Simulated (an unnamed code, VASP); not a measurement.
# Na in VASP and in the unnamed code

```
Na
1.0
     0.00000    3.86166    3.86166
     3.86166    0.00000    3.86166
     3.86166    3.86166    0.00000
Na
2
Direct
  0.00000 0.00000 0.00000
  0.25000 0.25000 0.25000
```

Alike in both runs: task electric field gradients; functional PBE; k mesh 10 × 10 × 10; occupations fermi-dirac, width 0.03 eV; no spin polarisation.

|  | VASP | unnamed code |
| --- | --- | --- |
| version | VASP 6.6.1 | unnamed code |
| potentials or method | VASP PAW PBE potentials, release 64 (Na_pv) | PAW with the unnamed code's default frozen-core files, scalar-relativistic |
| plane-wave cutoff (eV) | 520 | 420 |
| valence electrons in the cell | 14 | 18 |

|  | VASP | unnamed code | unnamed code less VASP |
| --- | --- | --- | --- |
| pressure (GPa) | -0.2 | -0.2 | 0.00 |

VASP's potentials hold 14 valence electrons a cell and the unnamed code's 18, so a difference there can come from the potentials and not from the codes.
